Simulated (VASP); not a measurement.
# O (Fm-3m) in VASP: further runs

The runs below take O through single point, with PBEsol, PBE, LDA, r2SCAN.

Program: VASP 6.6.1. These are calculated values, not measurements. Logs are shortened: lines on timing, memory, paths and dates and some standing lists are left out, and cuts for length are marked.

### Step 1. The cell of the first run

The structure is cubic, space group Fm-3m (No. 225). Conventional cell: a = 3.173 Å, b = 3.173 Å, c = 3.173 Å, α = 90.00°, β = 90.00°, γ = 90.00°. O (site symmetry m-3m) has 12 O at 2.24 Å within 3.0 Å.

### Step 2. Single point, PBEsol

INCAR

```
PREC     = Accurate       # precision mode
ENCUT    = 600            # plane-wave cutoff, eV
EDIFF    = 1E-6           # SCF threshold, eV
ISMEAR   = -1             # smearing method
SIGMA    = 0.03           # smearing width, eV
LREAL    = False          # projectors in reciprocal space
LASPH    = True           # aspherical terms in the spheres
NELM     = 120            # most SCF steps
ALGO     = Normal         # electronic algorithm
ISIF     = 2              # what is computed and relaxed
LWAVE    = False          # write WAVECAR
LCHARG   = False          # write CHGCAR
GGA      = PS             # functional
NBANDS   = 9              # bands
GGA_COMPAT= False
```

KPOINTS

```
regular mesh
0
Gamma
  16 16 16
```

POSCAR

```
O
1.0
    0.0000000000      1.5863868670      1.5863868670
    1.5863868670      0.0000000000      1.5863868670
    1.5863868670      1.5863868670      0.0000000000
O
1
Direct
    0.0000000000      0.0000000000      0.0000000000
```

Potentials or basis: VASP PAW PBE potentials, release 64 (O).

Command:

```sh
cat potpaw_PBE.64/O/POTCAR > POTCAR
mpirun -np 1 vasp_std > vasp.out
```

OUTCAR:

```text
PREC = Accurate
   ENCUT = 600
   EDIFF = 1E-6
   ISMEAR = -1
   LREAL = False
   LASPH = True
   NELM = 120
   ISIF = 2
   GGA = PS

 ion  position               nearest neighbor table
   1  0.000  0.000  0.000-

  LATTYP: Found a face centered cubic cell.
 ALAT       =     3.1727737340

  Lattice vectors:

 A1 = (   0.0000000000,   1.5863868670,   1.5863868670)
 A2 = (   1.5863868670,   0.0000000000,   1.5863868670)
 A3 = (   1.5863868670,   1.5863868670,   0.0000000000)

Analysis of symmetry for initial positions (statically):
=====================================================================
 Subroutine PRICEL returns:
 Original cell was already a primitive cell.

 Routine SETGRP: Setting up the symmetry group for a
 face centered cubic supercell.

 Subroutine GETGRP returns: Found 48 space group operations
 (whereof 48 operations were pure point group operations)
 out of a pool of 48 trial point group operations.

The static configuration has the point symmetry O_h .

Analysis of symmetry for dynamics (positions and initial velocities):
=====================================================================
 Subroutine PRICEL returns:
 Original cell was already a primitive cell.

 Routine SETGRP: Setting up the symmetry group for a
 face centered cubic supercell.

 Subroutine GETGRP returns: Found 48 space group operations
 (whereof 48 operations were pure point group operations)
 out of a pool of 48 trial point group operations.

The dynamic configuration has the point symmetry O_h .

 Subroutine INISYM returns: Found 48 space group operations
 (whereof 48 operations are pure point group operations),
 and found     1 'primitive' translations

----------------------------------------------------------------------------------------

                                     Primitive cell

  volume of cell :       7.9847

  direct lattice vectors                    reciprocal lattice vectors
     0.000000000  1.586386867  1.586386867    -0.315181631  0.315181631  0.315181631
     1.586386867  0.000000000  1.586386867     0.315181631 -0.315181631  0.315181631
     1.586386867  1.586386867  0.000000000     0.315181631  0.315181631 -0.315181631

  length of vectors
     2.243489822  2.243489822  2.243489822     0.545910598  0.545910598  0.545910598

[... 77 lines left out ...]
   NELM   =    120;   NELMIN=  2; NELMDL= -5     # of ELM steps
   EDIFF  = 0.1E-05   stopping-criterion for ELM
   LREAL  =      F    real-space projection
   EDIFFG = 0.1E-04   stopping-criterion for IOM
   NSW    =      0    number of steps for IOM
   IBRION =     -1    ionic relax: 0-MD 1-quasi-New 2-CG
   NFREE  =      0    steps in history (QN), initial steepest desc. (CG)
   ISIF   =      2    stress and relaxation
   ISYM   =      2    0-nonsym 1-usesym 2-fastsym
   POTIM  = 0.5000    time-step for ionic-motion
   TEBEG  =    0.0;   TEEND  =   0.0 temperature during run
   PSTRESS=    0.0 pullay stress
   NELECT =       6.0000    total number of electrons
   NUPDOWN=      -1.0000    fix difference up-down
   EMIN   =  10.00;   EMAX   =-10.00  energy-range for DOS
   EFERMI =   0.00;   METHOD = LEGACY
   ISMEAR =    -1;   SIGMA  =   0.03  broadening in eV -4-tet -1-fermi 0-gaus
   EFERMI_NEDOS =   21; number of points for ismear=-14 and -15
   IALGO  =     38    algorithm
   IMIX   =      4    mixing-type and parameters
     AMIX     =   0.40;   BMIX     =  1.00
     AMIX_MAG =   1.60;   BMIX_MAG =  1.00
  volume/ion in A,a.u.               =       7.98        53.88
  Fermi-wavevector in a.u.,A,eV,Ry     =   1.488354  2.812581 30.139580  2.215197
  Thomas-Fermi vector in A             =   2.601399
   LORBIT       =      0    0 simple, 1 ext, 2 COOP (PROOUT), +10 PAW based schemes
   GGA     = PS    functional components
   LHFCALC =     F    Hartree Fock is set to
   AEXX    =    0.0000 exact exchange contribution
   IVDW    =     0    specifies the selected vdW correction
   LEPSILON=     F    determine dielectric tensor
   LRPA    =     F    only Hartree local field effects (RPA)
 non-spin polarized calculation
  energy-cutoff  :      600.00
  volume of cell :        7.98
 maximum number of plane-waves:       283
 NGX is ok and might be reduce to    18
   NGX =  9   NGY =  9   NGZ =  9

 number of electron       6.0000004 magnetization

 Free energy of the ion-electron system (eV)
  ---------------------------------------------------
  ext. energy  EPLUGINS =         0.00000000
  ---------------------------------------------------
  free energy    TOTEN  =        -2.63641192 eV

  energy without entropy =       -2.63337978  energy(sigma->0) =       -2.63489585

 E-fermi :   1.8505     XC(G=0): -12.3854

 val. band max:        1.8481089653   @ k =  -0.3750   0.1250   0.0000
 cond. band min:       1.8537538286   @ k =   0.3125   0.3125   0.0000
 fundamental gap:      0.0056448633
 Fermi energy:         1.8505320145

 k-point     1 :       0.0000    0.0000    0.0000
  band No.  band energies     occupation
      1     -19.2183      2.00000
      2       3.7210      0.00000
      3       3.7210      0.00000
      4       3.7210      0.00000
      5      19.8721      0.00000
      6      36.1916      0.00000
      7      36.1916      0.00000
      8      36.1916      0.00000
      9      40.7021      0.00000
[... 265 lines left out ...]
 k-point    24 :      -0.0625    0.0625    0.0000
  band No.  band energies     occupation
      1     -18.9188      2.00000
      2       2.9783      0.00000
      3       3.4901      0.00000
      4       3.6983      0.00000
      5      20.4078      0.00000
      6      33.1733      0.00000
      7      36.2112      0.00000
      8      36.6484      0.00000
      9      43.4635      0.00000

 [... further k-points ...]

------------------------ aborting loop because EDIFF is reached ----------------------------------------

  FORCE on cell =-STRESS in cart. coord.  units (eV):
  Direction    XX          YY          ZZ          XY          YZ          ZX
  --------------------------------------------------------------------------------------
  -------------------------------------------------------------------------------------
  Total       -0.5005947     -0.5005947     -0.5005947      0.0000000      0.0000000      0.0000000
  in kB     -100.4475963   -100.4475963   -100.4475963      0.0000000      0.0000000      0.0000000
  external PRESSURE =    -100.4475963 kB  Pullay stress =       0.0000000 kB

 VOLUME and BASIS-vectors are now :
 -----------------------------------------------------------------------------
  energy-cutoff  :      600.00
  volume of cell :        7.98
      direct lattice vectors                 reciprocal lattice vectors
     0.000000000  1.586386867  1.586386867    -0.315181631  0.315181631  0.315181631
     1.586386867  0.000000000  1.586386867     0.315181631 -0.315181631  0.315181631
     1.586386867  1.586386867  0.000000000     0.315181631  0.315181631 -0.315181631

 POSITION                                       TOTAL-FORCE (eV/Angst)
 -----------------------------------------------------------------------------------
      0.00000      0.00000      0.00000         0.000000     -0.000000      0.000000
 -----------------------------------------------------------------------------------
    total drift:                                0.000000     -0.000000      0.000000

  FREE ENERGIE OF THE ION-ELECTRON SYSTEM (eV)
  ---------------------------------------------------
  free  energy   TOTEN  =        -2.6364119192 eV

  energy  without entropy=       -2.6333797761  energy(sigma->0) =       -2.63489585
```

Wall time 4.5 s (1 thread of Intel Xeon 6975P-C (Granite Rapids), shared host); peak memory 0.11 GiB.

What came out:

```yaml
Free_energy: -2.6364 eV
Pressure: -10.0 GPa
Band_gap_on_the_k_mesh: zero (bands 3 and 4 overlap by 3.41 eV)
```

Caveat: the cell stands under tension; the PAW data sets were made with another functional, which shifts forces and pressure a little.

### Step 3. Single point, PBEsol (7.67 Å³/atom)

This run uses another cell than the first one, of 7.67 Å³/atom.

INCAR

```
PREC = Accurate
ENCUT = 600
EDIFF = 1E-6
ISMEAR = -1
SIGMA = 0.03
LREAL = False
LASPH = True
NELM = 120
ALGO = Normal
ISIF = 2
LWAVE = False
LCHARG = False
GGA = PS
NBANDS = 9
GGA_COMPAT = False
```

KPOINTS is that of step 2.

POSCAR

```
O
1.0
    0.0000000000      1.5649465784      1.5649465784
    1.5649465784      0.0000000000      1.5649465784
    1.5649465784      1.5649465784      0.0000000000
O
1
Direct
    0.0000000000      0.0000000000      0.0000000000
```

Potentials or basis: VASP PAW PBE potentials, release 64 (O).

Command:

```sh
cat potpaw_PBE.64/O/POTCAR > POTCAR
mpirun -np 1 vasp_std > vasp.out
```

Run time: 4 s. Hardware: 1 thread of Intel Xeon 6975P-C (Granite Rapids), shared host; peak memory 0.11 GiB.

The run converged. Its results:

```
Free energy            : -2.6502 eV
Pressure               : -4.4 GPa
Band gap on the k mesh : zero (bands 3 and 4 overlap by 3.64 eV)
```

Levels at points of the mesh, in eV from the Fermi level:
| k point | band 1 | band 2 | band 3 | band 4 | band 5 | band 6 | band 7 |
| --- | --- | --- | --- | --- | --- | --- | --- |
| (0.00, 0.00, 0.00) | -21.52 | 1.98 | 1.98 | 1.98 | 18.75 | 34.85 | 34.85 |
| (0.50, 0.00, 0.00) | -16.89 | -7.15 | 1.14 | 1.14 | 21.81 | 25.25 | 32.37 |
| (0.50, 0.50, 0.00) | -15.34 | -6.01 | -0.78 | -0.78 | 16.87 | 21.74 | 29.96 |

Caveat: the cell stands under tension; the PAW data sets were made with another functional, which shifts forces and pressure a little.

### Step 4. Single point, PBE

INCAR

```
SYSTEM = O
  PREC = Accurate
  ENCUT = 600
  EDIFF = 1E-6
  ISMEAR = -1
  SIGMA = 0.03
  LREAL = .False.
  LASPH = .True.
  NELM = 120
  ALGO = Normal
  ISIF = 2
  LWAVE = .False.
  LCHARG = .False.
  GGA = PE
  NBANDS = 9
  GGA_COMPAT = .False.
```

KPOINTS

```
Automatic mesh
0
Gamma
  16 16 16
  0 0 0
```

POSCAR

```
O
1.0
    0.0000000000      1.5863868670      1.5863868670
    1.5863868670      0.0000000000      1.5863868670
    1.5863868670      1.5863868670      0.0000000000
O
1
Direct
    0.0000000000      0.0000000000      0.0000000000
```

Potentials or basis: VASP PAW PBE potentials, release 64 (O).

Command:

```sh
cat potpaw_PBE.64/O/POTCAR > POTCAR
mpirun -np 1 vasp_std > vasp.out
```

OUTCAR:

```text
SYSTEM = O
   PREC = Accurate
   ENCUT = 600
   EDIFF = 1E-6
   ISMEAR = -1
   LREAL = .False.
   LASPH = .True.
   NELM = 120
   ISIF = 2
   GGA = PE

 ion  position               nearest neighbor table
   1  0.000  0.000  0.000-

  LATTYP: Found a face centered cubic cell.
 ALAT       =     3.1727737340

  Lattice vectors:

 A1 = (   0.0000000000,   1.5863868670,   1.5863868670)
 A2 = (   1.5863868670,   0.0000000000,   1.5863868670)
[... 466 lines left out ...]
      8      36.9368      0.00000
      9      43.7628      0.00000

 [... further k-points ...]

------------------------ aborting loop because EDIFF is reached ----------------------------------------

  FORCE on cell =-STRESS in cart. coord.  units (eV):
  Direction    XX          YY          ZZ          XY          YZ          ZX
  --------------------------------------------------------------------------------------
  -------------------------------------------------------------------------------------
  Total       -0.0228014     -0.0228014     -0.0228014     -0.0000000      0.0000000      0.0000000
  in kB       -4.5752541     -4.5752541     -4.5752541     -0.0000000      0.0000000      0.0000000
  external PRESSURE =      -4.5752541 kB  Pullay stress =       0.0000000 kB

 VOLUME and BASIS-vectors are now :
 -----------------------------------------------------------------------------
  energy-cutoff  :      600.00
  volume of cell :        7.98
      direct lattice vectors                 reciprocal lattice vectors
     0.000000000  1.586386867  1.586386867    -0.315181631  0.315181631  0.315181631
     1.586386867  0.000000000  1.586386867     0.315181631 -0.315181631  0.315181631
     1.586386867  1.586386867  0.000000000     0.315181631  0.315181631 -0.315181631

 POSITION                                       TOTAL-FORCE (eV/Angst)
 -----------------------------------------------------------------------------------
      0.00000      0.00000      0.00000         0.000000     -0.000000      0.000000
 -----------------------------------------------------------------------------------
    total drift:                                0.000000     -0.000000     -0.000000

  FREE ENERGIE OF THE ION-ELECTRON SYSTEM (eV)
  ---------------------------------------------------
  free  energy   TOTEN  =        -2.2897592037 eV

  energy  without entropy=       -2.2866684825  energy(sigma->0) =       -2.28821384
```

OSZICAR:

```text
N       E                     dE             d eps       ncg     rms          rms(c)
DAV:   1     0.683094811380E+01    0.68309E+01   -0.38621E+03  2786   0.721E+02
DAV:   2    -0.221126778470E+01   -0.90422E+01   -0.86793E+01  3003   0.959E+01
DAV:   3    -0.228958163401E+01   -0.78314E-01   -0.77160E-01  2844   0.696E+00
DAV:   4    -0.228963737786E+01   -0.55744E-04   -0.55743E-04  2859   0.232E-01
DAV:   5    -0.228963742703E+01   -0.49179E-07   -0.48933E-07  2770   0.650E-03    0.276E-01
DAV:   6    -0.228929251862E+01    0.34491E-03   -0.25322E-03  2712   0.378E-01    0.131E-01
DAV:   7    -0.228961164736E+01   -0.31913E-03   -0.63903E-04  2693   0.204E-01    0.570E-02
DAV:   8    -0.228975947210E+01   -0.14782E-03   -0.69640E-05  2672   0.823E-02    0.371E-03
DAV:   9    -0.228975920374E+01    0.26835E-06   -0.20356E-07  2628   0.467E-03
   1 F= -.22897592E+01 E0= -.22882138E+01  d E =-.309072E-02
```

stdout:

```text
POSCAR found type information on POSCAR O
 POSCAR found :  1 types and       1 ions
 scaLAPACK will be used
 LDA part: xc-table for (Slater+PW92), standard interpolation
 POSCAR, INCAR and KPOINTS ok, starting setup
 FFT: planning ... GRIDC
 FFT: planning ... GRID_SOFT
 FFT: planning ... GRID
 WAVECAR not read
 entering main loop
```

Wall time 4.1 s (1 thread of Intel Xeon 6975P-C (Granite Rapids), shared host); peak memory 0.11 GiB.

Results:

```
Free energy            : -2.2898 eV
Pressure               : -0.5 GPa
Band gap on the k mesh : zero (bands 3 and 4 overlap by 3.35 eV)
```

### Step 5. Single point, LDA

INCAR

```
  PREC = Accurate
  ENCUT = 600
  EDIFF = 1E-6
  ISMEAR = -4
  SIGMA = 0.1
  LREAL = F
  LASPH = T
  NELM = 120
  ALGO = Normal
  ISIF = 2
  LWAVE = F
  LCHARG = F
  NBANDS = 9
  GGA_COMPAT = F
```

KPOINTS

```
Automatic mesh
0
Gamma
  16 16 16
```

POSCAR is that of step 4.

Potentials or basis: VASP PAW LDA potentials, release 64 (O).

Command:

```sh
cat potpaw_LDA.64/O/POTCAR > POTCAR
mpirun -np 1 vasp_std > vasp.out
```

Wall time 3.9 s (1 thread of Intel Xeon 6975P-C (Granite Rapids), shared host); peak memory 0.11 GiB.

It converged, with:

```
Free energy            : -3.0270 eV
Pressure               : -15.4 GPa
Band gap on the k mesh : zero (bands 3 and 4 overlap by 3.42 eV)
```

Levels at points of the mesh, in eV from the Fermi level:
```
           k point  band 1  band 2  band 3  band 4  band 5  band 6  band 7
(0.00, 0.00, 0.00)  -20.87    1.87    1.87    1.87   18.11   34.25   34.25
(0.50, 0.00, 0.00)  -16.47   -6.79    1.08    1.08   21.35   24.47   31.83
(0.50, 0.50, 0.00)  -15.01   -5.71   -0.74   -0.74   16.69   21.50   28.98
```

Caveat: the cell stands under tension; tetrahedron occupations give inexact forces and stress in metals.

[end of part 1 of 2]
